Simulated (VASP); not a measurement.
BaF2: single point with PBE

Crystal: BaF2.

```
Ba F
1.0
     0.00000    3.10005    3.10005
     3.10005    0.00000    3.10005
     3.10005    3.10005    0.00000
Ba F
1 2
Direct
  0.95161 0.04839 0.95161
  0.25000 0.25000 0.25000
  0.75000 0.75000 0.75000
```

This cell differs from its parent crystal: atom 1 (Ba) moved by (-0.300, +0.000) A along y and z.

| Quantity | Value |
| --- | --- |
| Program | VASP 6.6.1 |
| Task | single point |
| Functional | PBE |
| Potentials or basis | VASP PAW PBE potentials, release 64 (Ba_sv, F) |
| Cutoff | 600 eV |
| k mesh | 6 × 6 × 6 |
| Occupations | gaussian, width 0.05 eV |
| Spin | no spin polarisation |

```yaml
Pressure: 4.4 GPa
Largest_force: 1.229 eV/Å
Band_gap_on_the_k_mesh: 6.76 eV (least direct gap 6.84 eV)
```

Forces on the atoms (eV/Å):
```
Ba   0.000  1.229  0.000
F    0.000 -0.615  0.000
F    0.000 -0.615  0.000
```

Stress tensor (GPa, compression positive):
```
4.95 0.00 0.00
0.00 3.42 0.00
0.00 0.00 4.95
```

Levels at points of the mesh, in eV from the valence-band top:
```tsv
k point	band 9	band 10	band 11	band 12	band 13	band 14	band 15	band 16
(0.00, 0.00, 0.00)	-1.33	-0.19	-0.08	-0.08	6.76	9.26	9.64	11.24
(0.50, 0.00, 0.00)	-0.67	-0.32	-0.17	-0.13	8.78	9.33	9.42	10.13
(0.50, 0.50, 0.00)	-0.34	-0.28	-0.26	-0.03	7.35	8.97	10.71	11.40
(0.50, 0.00, 0.50)	-0.36	-0.22	-0.22	-0.14	7.42	9.38	10.72	12.11
```

It took 34 s on 1 thread of AMD EPYC 7R13 Processor (Zen 3) (shared host), peak memory 0.19 GiB.

Caveat: the cell differs from its parent crystal (atom 1 (Ba) moved by (-0.300, +0.000) A along y and z); the cell stands under pressure; spin-orbit coupling is left out, which moves the levels of the heavy elements; forces of over 1 eV/Å act on the atoms, so gaps and moduli don't describe the material at rest. A k mesh can miss the band edges.
